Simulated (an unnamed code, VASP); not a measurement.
## Bi2Se3 in VASP and in the unnamed code

```
CELL_PARAMETERS angstrom
2.06517 1.19233 9.06291
-2.06517 1.19233 9.06291
0.00000 -2.38465 9.06291
ATOMIC_POSITIONS crystal
Bi 0.40026 0.40026 0.40026
Bi 0.59974 0.59974 0.59974
Se 0.00000 0.00000 0.00000
Se 0.21164 0.21164 0.21164
Se 0.78836 0.78836 0.78836
```

Change from the starting cell: strain +0.000 along x and y, -0.050 along z, atoms carried along.

Alike in both runs: task single point; functional PBEsol; k mesh 12 × 12 × 12; occupations gaussian, width 0.03 eV; no spin polarisation.

```csv
,VASP,unnamed code
version,VASP 6.6.1,unnamed code
potentials or method,"VASP PAW PBE potentials, release 64 (Bi_d, Se)","scalar-relativistic, plane waves, PAW"
plane-wave cutoff (eV),500,420
valence electrons in the cell,48,78
```

The unnamed code gave:

* gap on the k mesh at the Fermi level (eV): 0.08
* least direct gap on the mesh (eV): 0.08
* pressure (GPa): 3.6
* traceless stress, the component that is largest in VASP (GPa): 1.20
* rms of the force components (eV/Å): 0.187

Problem. What did VASP give for the same quantities?

Solution. gap on the k mesh at the Fermi level (eV): 0.09; least direct gap on the mesh (eV): 0.09; pressure (GPa): 3.7; traceless stress, the component that is largest in VASP (GPa): 1.20; rms of the force components (eV/Å): 0.194.

VASP's potentials were made for PBE, not for PBEsol. Atom by atom the forces differ by 0.008 eV/Å (rms over components). VASP's potentials hold 48 valence electrons a cell and the unnamed code's 78, so a difference there can come from the potentials and not from the codes.

Neither program's run includes spin-orbit coupling.

How long it took:

|  | VASP | unnamed code |
| --- | --- | --- |
| wall time | not given | 29 s |
| run on | 1 core | 2 threads |
| processor | Intel Xeon 6975P-C (Granite Rapids) | Intel Xeon Platinum 8259CL (Skylake/Cascade Lake) |
| launch command | `mpirun -np 1 vasp_std > vasp.out` | `dft run input.yaml --threads 2 --pin off --max-ram 5120MiB --backend cpu --events-out ev --progress --plain --runs-dir out` |

Each time is that of a single run on a shared host, so it is rough. A run may also have computed things that aren't shown. The unnamed code was a development build. These times show the scale of the cost.
